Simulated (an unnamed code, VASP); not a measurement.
## P: VASP beside the unnamed code

INCAR

```
SYSTEM = P
PREC     = Accurate       ! precision mode
ENCUT    = 600            ! plane-wave cutoff, eV
EDIFF    = 1E-6           ! SCF threshold, eV
ISMEAR   = -1             ! smearing method
SIGMA    = 0.1            ! smearing width, eV
LREAL    = .FALSE.        ! projectors in reciprocal space
LASPH    = .TRUE.         ! aspherical terms in the spheres
NELM     = 100            ! most SCF steps
ALGO     = Normal         ! electronic algorithm
ISIF     = 3              ! what is computed and relaxed
LWAVE    = .FALSE.        ! write WAVECAR
LCHARG   = .FALSE.        ! write CHGCAR
GGA      = B5             ! functional
ALDAX    = 1.0          
AGGAX    = 1.0          
AGGAC    = 1.0          
ALDAC    = 0.0          
IBRION   = 2              ! ionic algorithm
NSW      = 80             ! ionic steps
EDIFFG   = -0.01          ! ionic threshold
```

The input KPOINTS:

```
Automatic mesh
0
G
  5 5 5
  0 0 0
```

Contents of POSCAR:

```
P
1.0
    4.9567132665      0.0000000000      0.0000000000
    0.0000000000      4.9567132665      0.0000000000
    0.0000000000      0.0000000000      4.9567132665
P
8
Direct
    0.0000000000      0.0000000000      0.0000000000
    0.5000000000      0.5000000000      0.5000000000
    0.2500000000      0.0000000000      0.5000000000
    0.7500000000      0.0000000000      0.5000000000
    0.5000000000      0.2500000000      0.0000000000
    0.5000000000      0.7500000000      0.0000000000
    0.0000000000      0.5000000000      0.2500000000
    0.0000000000      0.5000000000      0.7500000000
```

Input for the unnamed code:

```yaml
crystal:
  lattice:
    - [4.9567132665, 0.0, 0.0]
    - [0.0, 4.9567132665, 0.0]
    - [0.0, 0.0, 4.9567132665]
  atoms:
    - { symbol: P, position: [0.0, 0.0, 0.0] }
    - { symbol: P, position: [0.5, 0.5, 0.5] }
    - { symbol: P, position: [0.25, 0.0, 0.5] }
    - { symbol: P, position: [0.75, 0.0, 0.5] }
    - { symbol: P, position: [0.5, 0.25, 0.0] }
    - { symbol: P, position: [0.5, 0.75, 0.0] }
    - { symbol: P, position: [0.0, 0.5, 0.25] }
    - { symbol: P, position: [0.0, 0.5, 0.75] }
hamiltonian:
  xc: blyp
  pseudopotentials:
    kind: paw
    paw:
      P: "pseudopotentials/P.paw"
basis:
  ecutwfc: 420
  fft_grid_basis: typed
kpoints:
  mp_grid: { grid: [5, 5, 5], shift: [0, 0, 0] }
magnetization:
  spin_polarized: false
scf:
  occupations: { method: fermi_dirac, width: 0.1 }
relax:
  max_steps: 60
  f_tol: 0.01
  cell: {}
output:
  write_density: true
  write_potential: true
  elf: true
  volumetric_format: npy
```

Alike in both runs: task relaxation of cell and atoms; functional BLYP; k mesh 5 × 5 × 5; occupations fermi-dirac, width 0.1 eV; no spin polarisation.

```csv
,VASP,unnamed code
version,VASP 6.6.1,unnamed code
potentials or method,"VASP PAW PBE potentials, release 64 (P)","plane waves (420 eV) with PAW, scalar-relativistic"
plane-wave cutoff (eV),600,420
valence electrons in the cell,40,40
```

|  | VASP | unnamed code | unnamed code less VASP |
| --- | --- | --- | --- |
| relaxed volume (Å³/atom) | 17.05 | 17.02 | -0.035 |
| relaxed length of the cell vector where the two differ most in proportion (Å) | 5.148 | 5.144 | -0.0036 |

VASP's potentials were made for PBE, not for BLYP.

Time and hardware:

|  | VASP | unnamed code |
| --- | --- | --- |
| wall time | not given | 2.9 s |
| run on | 1 core | 4 threads |
| processor | Intel Xeon Platinum 8375C (Ice Lake) | AMD EPYC 9R14 (Zen 4) |
| launch command | `mpirun -np 1 vasp_std > vasp.out` | `dft run input.yaml --threads 4 --pin off --max-ram 8192MiB --backend cpu --events-out ev --progress --plain --runs-dir out` |

Each time is that of a single run on a shared host, so it is rough. The unnamed code's time covers its whole relaxation, of 7 steps. The unnamed code was a development build. These times show the scale of the cost.
